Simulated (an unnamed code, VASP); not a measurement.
# Be5ZnTe6: VASP beside the unnamed code

```
CELL_PARAMETERS angstrom
4.05711 0.00000 0.00000
0.00000 4.05711 0.00000
0.00000 0.00000 17.32445
ATOMIC_POSITIONS crystal
Be 0.00000 0.00000 0.82376
Be 0.00000 0.00000 0.17624
Be 0.50000 0.50000 0.33825
Be 0.00000 0.00000 0.50000
Be 0.50000 0.50000 0.66175
Zn 0.50000 0.50000 0.00000
Te 0.50000 0.00000 0.09635
Te 0.00000 0.50000 0.25734
Te 0.50000 0.00000 0.41914
Te 0.00000 0.50000 0.58086
Te 0.50000 0.00000 0.74266
Te 0.00000 0.50000 0.90365
```

Alike in both runs: functional PBE; k mesh 8 × 8 × 2; occupations gaussian, width 0.02 eV; no spin polarisation.

The unnamed code relaxed the structure, and its values are those at the end. VASP's run is a single point on that final structure, the one shown.

```csv
,VASP,unnamed code
version,VASP 6.6.1,unnamed code
potentials or method,"VASP PAW PBE potentials, release 64 (Be, Zn, Te), cutoff 520 eV","scalar-relativistic, plane waves, PAW"
valence electrons in the cell,58,118
```

VASP gave:

```
gap on the k mesh at the Fermi level (eV) : 1.92
least direct gap on the mesh (eV)         : 1.92
pressure (GPa)                            : 0.2
```

Estimate the unnamed code's values.

gap on the k mesh at the Fermi level (eV): 1.93; least direct gap on the mesh (eV): 1.93; pressure (GPa): 0.0.

VASP's potentials hold 58 valence electrons a cell and the unnamed code's 118, so a difference there can come from the potentials and not from the codes.

Spin-orbit coupling is off throughout.

Run times:

|  | VASP | unnamed code |
| --- | --- | --- |
| wall time | not given | 6.6 min |
| run on | 1 core | 1 thread |
| processor | Intel Xeon 8259CL | Intel Xeon at 2.5 GHz (Skylake/Cascade Lake) |
| launch command | `mpirun -np 1 vasp_std > vasp.out` | `dft run input.yaml --threads 1 --pin off --max-ram 2560MiB --backend cpu --events-out ev --progress --plain --runs-dir out` |

Each run was timed once on a shared host, so it is rough. The unnamed code's time covers its whole relaxation, of 4 steps. The unnamed code was a development build.
